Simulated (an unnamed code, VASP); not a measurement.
# Zr3H2: VASP beside the unnamed code

```
Zr H
1.0
     3.23052    0.00000    0.00000
    -1.61526    2.79771    0.00000
     0.00000    0.00000    7.96660
Zr H
3 2
Cartesian
  0.0000 0.0000 0.0000
  0.0000 1.8651 5.2669
  1.6153 0.9326 2.6997
  0.0000 1.8651 1.2933
  1.6153 0.9326 6.6733
```

Alike in both runs: functional PBE; k mesh 12 × 12 × 6; occupations gaussian, width 0.1 eV; no spin polarisation.

The unnamed code relaxed the structure, and its values are those at the end. VASP's run is a single point on that final structure, the one shown.

```csv
,VASP,unnamed code
version,VASP 6.6.1,unnamed code
potentials or method,"VASP PAW PBE potentials, release 64 (Zr_sv, H)","scalar-relativistic, plane waves, PAW"
plane-wave cutoff (eV),520,420
valence electrons in the cell,38,38
```

```csv
,VASP,unnamed code,unnamed code less VASP
gap on the k mesh at the Fermi level (eV),none,none,-
pressure (GPa),0.0,0.0,0.00
```

A gap of «none» marks a metal or a gap that the smearing closes. With one functional, cell and mesh, what is left measures potentials, basis and numerics.

Run times:

- unnamed code: 40 s of wall time on 1 thread of an Arm Neoverse V2, started by `dft run input.yaml --threads 1 --pin off --max-ram 2560MiB --backend cpu --events-out ev --progress --plain --runs-dir out`.

Each run was timed once on a host shared with other jobs, which can slow it. The unnamed code's time covers its whole relaxation, of 5 steps. The unnamed code was a development build. These times show the scale of the cost.
